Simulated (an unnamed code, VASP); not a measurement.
**TePbS4 in VASP and in the unnamed code**

```xyz
6
Lattice="3.8413 0.0000 0.0000 -1.9206 3.3266 0.0000 0.0000 0.0000 13.3737" Properties=species:S:1:pos:R:3 pbc="T T T"
Te    0.0000    0.0000    6.6868
Pb    0.0000    0.0000    0.0000
S     1.9206    1.1089   11.8216
S     1.9206    1.1089    5.1426
S     0.0000    2.2178    8.2311
S     0.0000    2.2178    1.5521
```

Change from the starting cell: species swapped into the TaTiTe4 type (P-3m1, No. 164).

Alike in both runs: task relaxation of cell and atoms; functional PBE; k mesh 12 × 12 × 4; occupations gaussian, width 0.01 eV; no spin polarisation.

```csv
,VASP,unnamed code
version,VASP 6.6.1,unnamed code
potentials or method,"VASP PAW PBE potentials, release 64 (Te, Pb_d, S)","scalar-relativistic, plane waves, PAW"
plane-wave cutoff (eV),500,420
valence electrons in the cell,44,54
```

```tsv
	VASP	unnamed code	unnamed code less VASP
gap on the k mesh at the Fermi level, each at its own relaxed structure (eV)	0.20	0.20	+0.002
relaxed volume (Å³/atom)	28.46	28.56	+0.100
relaxed length of the cell vector where the two differ most in proportion (Å)	13.334	13.367	+0.0329
```

VASP's potentials hold 44 valence electrons a cell and the unnamed code's 54, so a difference there can come from the potentials and not from the codes.

Neither program's run includes spin-orbit coupling.

Cost of the runs:

|  | VASP | unnamed code |
| --- | --- | --- |
| wall time | not given | 91 s |
| run on | 1 core | 1 thread |
| processor | Intel Xeon 8259CL | AMD EPYC 7R43 (Zen 3) |
| launch command | `mpirun -np 1 vasp_std > vasp.out` | `dft run input.yaml --threads 1 --pin off --max-ram 2560MiB --backend cpu --events-out ev --progress --plain --runs-dir out` |

Each time is that of a single run on a host shared with other jobs, which can slow it. The unnamed code's time covers its whole relaxation, of 4 steps. The unnamed code was a development build. These times show the scale of the cost.
